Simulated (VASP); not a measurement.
# Ba (P6_3/mmc) in VASP: settings compared

Ba is run at these levels: PBE, HSE06; tasks: single point.

All numbers are computed with VASP 6.6.1; they aren't measurements. Logs are shortened: lines on timing, memory, paths and dates and some standing lists are left out, and cuts for length are marked.

## 1. The cell of the first run

It takes space group P6_3/mmc (No. 194, hexagonal). The conventional cell has a = 4.478 Å, b = 4.478 Å, c = 7.339 Å, α = 90.00°, β = 90.00°, γ = 120.00°. Ba (site symmetry -6m2) has 12 Ba at 4.48 to 4.49 Å within 5.9 Å.

This isn't the form of Ba at room conditions, which is bcc.

## 2. Single point, PBE

INCAR reads:

```
SYSTEM = Ba
  ALGO = Normal
  EDIFF = 1E-6
  ENCUT = 500
  GGA = PE
  GGA_COMPAT = .False.
  ISIF = 2
  ISMEAR = -1
  LASPH = .True.
  LCHARG = .True.
  LELF = .True.
  LREAL = .False.
  LVHAR = .True.
  LWAVE = .False.
  NBANDS = 17
  NELM = 120
  PREC = Accurate
  SIGMA = 0.1
```

KPOINTS reads:

```
k-points
0
Gamma
  4 4 3
  0 0 0
```

POSCAR reads:

```
Ba
1.0
    4.4784370925      0.0000000000      0.0000000000
   -2.2392185462      3.8784402913      0.0000000000
    0.0000000000      0.0000000000      7.3391124806
Ba
2
Direct
    0.3333333333      0.6666666667      0.2500000000
    0.6666666667      0.3333333333      0.7500000000
```

Potentials or basis: VASP PAW PBE potentials, release 64 (Ba_sv).

Command:

```console
$ cat potpaw_PBE.64/Ba_sv/POTCAR > POTCAR
$ mpirun -np 1 vasp_std > vasp.out
```

OUTCAR:

```text
SYSTEM = Ba
   EDIFF = 1E-6
   ENCUT = 500
   GGA = PE
   ISIF = 2
   ISMEAR = -1
   LASPH = .True.
   LREAL = .False.
   NELM = 120
   PREC = Accurate

 ion  position               nearest neighbor table
   1  0.333  0.667  0.250-   2 4.49   2 4.49   2 4.49   2 4.49   2 4.49   2 4.49
   2  0.667  0.333  0.750-   1 4.49   1 4.49   1 4.49   1 4.49   1 4.49   1 4.49

  LATTYP: Found a hexagonal cell.
 ALAT       =     4.4784370925
 C/A-ratio  =     1.6387664556

  Lattice vectors:

 A1 = (   4.4784370925,   0.0000000000,   0.0000000000)
 A2 = (  -2.2392185462,   3.8784402913,   0.0000000000)
 A3 = (   0.0000000000,   0.0000000000,   7.3391124806)

Analysis of symmetry for initial positions (statically):
=====================================================================
 Subroutine PRICEL returns:
 Original cell was already a primitive cell.

 Routine SETGRP: Setting up the symmetry group for a
 hexagonal supercell.

 Subroutine GETGRP returns: Found 24 space group operations
 (whereof 12 operations were pure point group operations)
 out of a pool of 24 trial point group operations.

The static configuration has the point symmetry D_3d.
 The point group associated with its full space group is D_6h.

Analysis of symmetry for dynamics (positions and initial velocities):
=====================================================================
 Subroutine PRICEL returns:
 Original cell was already a primitive cell.

 Routine SETGRP: Setting up the symmetry group for a
 hexagonal supercell.

 Subroutine GETGRP returns: Found 24 space group operations
 (whereof 12 operations were pure point group operations)
 out of a pool of 24 trial point group operations.

The dynamic configuration has the point symmetry D_3d.
 The point group associated with its full space group is D_6h.

 Subroutine INISYM returns: Found 24 space group operations
 (whereof 12 operations are pure point group operations),
 and found     1 'primitive' translations

----------------------------------------------------------------------------------------

                                     Primitive cell

  volume of cell :     127.4756

  direct lattice vectors                    reciprocal lattice vectors
     4.478437093  0.000000000  0.000000000     0.223292184  0.128917803  0.000000000
    -2.239218546  3.878440291  0.000000000     0.000000000  0.257835605  0.000000000
     0.000000000  0.000000000  7.339112481     0.000000000  0.000000000  0.136256258

  length of vectors
     4.478437093  4.478437092  7.339112481     0.257835605  0.257835605  0.136256258

  position of ions in fractional coordinates (direct lattice)
     0.333333333  0.666666667  0.250000000
     0.666666667  0.333333333  0.750000000

  ion indices of the primitive-cell ions
   primitive index   ion index
                 1           1
                 2           2

----------------------------------------------------------------------------------------

 KPOINTS: k-points

Automatic generation of k-mesh.
 Grid dimensions read from file:
 generate k-points for:    4    4    3

 Generating k-lattice:

  Cartesian coordinates                     Fractional coordinates (reciprocal lattice)
     0.055823046  0.032229451  0.000000000     0.250000000  0.000000000  0.000000000
     0.000000000  0.064458901  0.000000000     0.000000000  0.250000000  0.000000000
     0.000000000  0.000000000  0.045418753     0.000000000  0.000000000  0.333333333

  Length of vectors
     0.064458901  0.064458901  0.045418753

  Shift w.r.t. Gamma in fractional coordinates (k-lattice)
     0.000000000  0.000000000  0.000000000

 Subroutine IBZKPT returns following result:
 ===========================================

 Found      8 irreducible k-points:

 Following reciprocal coordinates:
            Coordinates               Weight
  0.000000  0.000000  0.000000      1.000000
  0.250000 -0.000000  0.000000      6.000000
  0.500000 -0.000000  0.000000      3.000000
  0.250000  0.250000  0.000000      6.000000
  0.000000  0.000000  0.333333      2.000000
  0.250000 -0.000000  0.333333     12.000000
  0.500000 -0.000000  0.333333      6.000000
  0.250000  0.250000  0.333333     12.000000
   k-points           NKPTS =      8   k-points in BZ     NKDIM =      8   number of bands    NBANDS=     17
   number of dos      NEDOS =    301   number of ions     NIONS =      2
   total plane-waves  NPLWV =  69984
   dimension x,y,z NGX =    36 NGY =   36 NGZ =   54
   dimension x,y,z NGXF=    72 NGYF=   72 NGZF=  108
   ions per type =               2
   NGX,Y,Z   is equivalent  to a cutoff of  13.36, 13.36, 12.23 a.u.
   NGXF,Y,Z  is equivalent  to a cutoff of  26.73, 26.73, 24.46 a.u.
 SYSTEM =  Ba
   PREC   = accura    normal or accurate (medium, high low for compatibility)
   ISTART =      0    job   : 0-new  1-cont  2-samecut
   ICHARG =      2    charge: 1-file 2-atom 10-const
   ISPIN  =      1    spin polarized calculation?
   LNONCOLLINEAR =      F non collinear calculations
   LSORBIT =      F    spin-orbit coupling
   LASPH  =      T    aspherical Exc in radial PAW
   ENCUT  =  500.0 eV  36.75 Ry    6.06 a.u.   8.17  8.17 13.38*2*pi/ulx,y,z
   NELM   =    120;   NELMIN=  2; NELMDL= -5     # of ELM steps
   EDIFF  = 0.1E-05   stopping-criterion for ELM
   LREAL  =      F    real-space projection
   EDIFFG = 0.1E-04   stopping-criterion for IOM
   NSW    =      0    number of steps for IOM
   IBRION =     -1    ionic relax: 0-MD 1-quasi-New 2-CG
   NFREE  =      0    steps in history (QN), initial steepest desc. (CG)
   ISIF   =      2    stress and relaxation
   ISYM   =      2    0-nonsym 1-usesym 2-fastsym
   POTIM  = 0.5000    time-step for ionic-motion
   TEBEG  =    0.0;   TEEND  =   0.0 temperature during run
   PSTRESS=    0.0 pullay stress
   NELECT =      20.0000    total number of electrons
   NUPDOWN=      -1.0000    fix difference up-down
   EMIN   =  10.00;   EMAX   =-10.00  energy-range for DOS
   EFERMI =   0.00;   METHOD = LEGACY
   ISMEAR =    -1;   SIGMA  =   0.10  broadening in eV -4-tet -1-fermi 0-gaus
   EFERMI_NEDOS =   21; number of points for ismear=-14 and -15
   IALGO  =     38    algorithm
   IMIX   =      4    mixing-type and parameters
     AMIX     =   0.40;   BMIX     =  1.00
     AMIX_MAG =   1.60;   BMIX_MAG =  1.00
  volume/ion in A,a.u.               =      63.74       430.12
  Fermi-wavevector in a.u.,A,eV,Ry     =   0.882963  1.668558 10.607421  0.779623
  Thomas-Fermi vector in A             =   2.003665
   LORBIT       =      0    0 simple, 1 ext, 2 COOP (PROOUT), +10 PAW based schemes
   GGA     = PE    functional components
   LHFCALC =     F    Hartree Fock is set to
   AEXX    =    0.0000 exact exchange contribution
   IVDW    =     0    specifies the selected vdW correction
   LEPSILON=     F    determine dielectric tensor
   LRPA    =     F    only Hartree local field effects (RPA)
 non-spin polarized calculation
  energy-cutoff  :      500.00
  volume of cell :      127.48
 maximum number of plane-waves:      3262
 NGX is ok and might be reduce to    36

 number of electron      20.0000002 magnetization

 Free energy of the ion-electron system (eV)
  ---------------------------------------------------
  ext. energy  EPLUGINS =         0.00000000
  ---------------------------------------------------
  free energy    TOTEN  =        -3.85876757 eV

  energy without entropy =       -3.77431447  energy(sigma->0) =       -3.81654102

 E-fermi :   1.6258     XC(G=0):  -7.3716

 val. band max:        1.5951686280   @ k =   0.2500   0.2500   0.0000
 cond. band min:       1.8497378486   @ k =   0.2500   0.2500   0.0000
 fundamental gap:      0.2545692206
 Fermi energy:         1.6257944788

 k-point     1 :       0.0000    0.0000    0.0000
  band No.  band energies     occupation
      1     -27.2781      2.00000
      2     -27.2407      2.00000
      3     -12.6661      2.00000
      4     -12.3019      2.00000
      5     -12.3019      2.00000
      6     -12.2445      2.00000
[... 9 lines left out ...]
     16       3.7878      0.00000
     17       4.3243      0.00000

 k-point     2 :       0.2500   -0.0000    0.0000
  band No.  band energies     occupation
      1     -27.2605      2.00000
      2     -27.2326      2.00000
      3     -12.5865      2.00000
      4     -12.4773      2.00000
      5     -12.4198      2.00000
      6     -12.3541      2.00000
[... 9 lines left out ...]
     16       4.2400      0.00000
     17       4.3015      0.00000

 k-point     3 :       0.5000   -0.0000    0.0000
  band No.  band energies     occupation
      1     -27.2398      2.00000
      2     -27.2275      2.00000
      3     -12.6494      2.00000
      4     -12.5797      2.00000
      5     -12.4700      2.00000
      6     -12.4025      2.00000
[... 9 lines left out ...]
     16       6.0802      0.00000
     17       6.1162      0.00000

 k-point     4 :       0.2500    0.2500    0.0000
  band No.  band energies     occupation
      1     -27.2399      2.00000
      2     -27.2275      2.00000
      3     -12.5759      2.00000
      4     -12.5457      2.00000
      5     -12.4719      2.00000
      6     -12.4424      2.00000
[... 9 lines left out ...]
     16       4.8446      0.00000
     17       5.3110      0.00000

 k-point     5 :       0.0000    0.0000    0.3333
  band No.  band energies     occupation
      1     -27.2688      2.00000
      2     -27.2501      2.00000
      3     -12.5618      2.00000
      4     -12.3425      2.00000
      5     -12.2876      2.00000
      6     -12.2876      2.00000
[... 9 lines left out ...]
     16       3.5168      0.00000
     17       4.9128      0.00000

 k-point     6 :       0.2500   -0.0000    0.3333
  band No.  band energies     occupation
      1     -27.2536      2.00000
      2     -27.2396      2.00000
      3     -12.5620      2.00000
      4     -12.4804      2.00000
      5     -12.4038      2.00000
      6     -12.3341      2.00000
[... 9 lines left out ...]
     16       4.1957      0.00000
     17       4.7769      0.00000

 k-point     7 :       0.5000   -0.0000    0.3333
  band No.  band energies     occupation
      1     -27.2367      2.00000
      2     -27.2306      2.00000
      3     -12.6740      2.00000
      4     -12.6354      2.00000
      5     -12.3901      2.00000
      6     -12.3783      2.00000
[... 9 lines left out ...]
     16       4.8774      0.00000
     17       5.8658      0.00000

 k-point     8 :       0.2500    0.2500    0.3333
  band No.  band energies     occupation
      1     -27.2368      2.00000
      2     -27.2306      2.00000
      3     -12.6024      2.00000
      4     -12.5934      2.00000
      5     -12.4583      2.00000
      6     -12.4244      2.00000
[... 9 lines left out ...]
     16       4.4248      0.00000
     17       5.2704      0.00000

------------------------ aborting loop because EDIFF is reached ----------------------------------------

  FORCE on cell =-STRESS in cart. coord.  units (eV):
  Direction    XX          YY          ZZ          XY          YZ          ZX
  --------------------------------------------------------------------------------------
  -------------------------------------------------------------------------------------
  Total        0.1340433      0.1340433      0.0210548      0.0000000      0.0000000     -0.0000000
  in kB        1.6847231      1.6847231      0.2646271      0.0000000      0.0000000     -0.0000000
  external PRESSURE =       1.2113578 kB  Pullay stress =       0.0000000 kB

 VOLUME and BASIS-vectors are now :
 -----------------------------------------------------------------------------
  energy-cutoff  :      500.00
  volume of cell :      127.48
      direct lattice vectors                 reciprocal lattice vectors
     4.478437093  0.000000000  0.000000000     0.223292184  0.128917803  0.000000000
    -2.239218546  3.878440291  0.000000000     0.000000000  0.257835605  0.000000000
     0.000000000  0.000000000  7.339112481     0.000000000  0.000000000  0.136256258

 POSITION                                       TOTAL-FORCE (eV/Angst)
 -----------------------------------------------------------------------------------
     -0.00000      2.58563      1.83478         0.000000      0.000000      0.000000
      2.23922      1.29281      5.50433        -0.000000      0.000000      0.000000
 -----------------------------------------------------------------------------------
    total drift:                               -0.000000      0.000000     -0.000000

  FREE ENERGIE OF THE ION-ELECTRON SYSTEM (eV)
  ---------------------------------------------------
  free  energy   TOTEN  =        -3.8587675743 eV

  energy  without entropy=       -3.7743144681  energy(sigma->0) =       -3.81654102
```

Wall time 25 s (1 thread of Intel Xeon 8259CL, shared host); peak memory 0.24 GiB.

Results:

* Free energy: -3.8588 eV
* Pressure: 0.1 GPa
* Band gap on the k mesh: zero (bands 10 and 11 overlap by 0.15 eV)

Stress tensor (GPa, compression positive):
```
0.17 0.00 0.00
0.00 0.17 0.00
0.00 0.00 0.03
```

Caveat: the k points lie up to 0.41 Å⁻¹ apart; spin-orbit coupling is left out, which moves the levels of the heavy elements.

[end of part 1 of 2]

The gap in the log of VASP goes by the Fermi energy; the results here count the filled bands.